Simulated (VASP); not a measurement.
Runs of VASP 6.6.1 on CdTe. The structure is that of space group F-43m (No. 216), or close to it. The cells are those of the table. 

```csv
task,cell,k mesh,smearing,gap on the mesh (eV),pressure (GPa)
relaxation of cell and atoms,"relaxed from a = 4.533 Å, angles 60.0°, 2 atoms",8 × 8 × 8,gaussian 0.02 eV,0.58,0.0
single point,"a = 4.535 Å, angles 60.0°, 2 atoms",10 × 10 × 10,gaussian 0.02 eV,(c),4.3
single point,"a = 4.680 Å, angles 60.0°, 2 atoms",10 × 10 × 10,gaussian 0.02 eV,0.58,0.1
single point,"a = 4.772 Å, angles 60.0°, 2 atoms",10 × 10 × 10,gaussian 0.02 eV,(b),-1.7
single point,"a = 4.817 Å, angles 60.0°, 2 atoms",10 × 10 × 10,gaussian 0.02 eV,0.34,(a)
single point,"a = 4.711 Å, angles 60.0°, 2 atoms",10 × 10 × 10,gaussian 0.01 eV,0.52,-0.6
```

Alike in all rows: level PBE; potentials or basis VASP PAW PBE potentials, release 64 (Cd, Te); no spin polarisation; cutoff (eV) 500.

Question: Fill in the values left out.

Answer: (a) -2.4; (b) 0.41; (c) 0.87.

Caveats: spin-orbit coupling is left out, which moves the levels of the heavy elements; semilocal functionals underestimate gaps, and a narrow one can read as zero (at least some runs); the cell stands under pressure (at least some runs).

A k mesh can miss the band edges, and the runs leave out spin-orbit coupling on Cd, Te.

Wall-clock times with 2 atoms in the input: PBE single point (5 runs), 21 to 89 s each; PBE cell relaxation, 2.3 min. They ran on one MPI rank of Intel Xeon 8481C. Launch command: `mpirun -np 1 vasp_std > vasp.out`. This isn't a like-for-like benchmark. The hosts were shared with other jobs, which can slow a run.
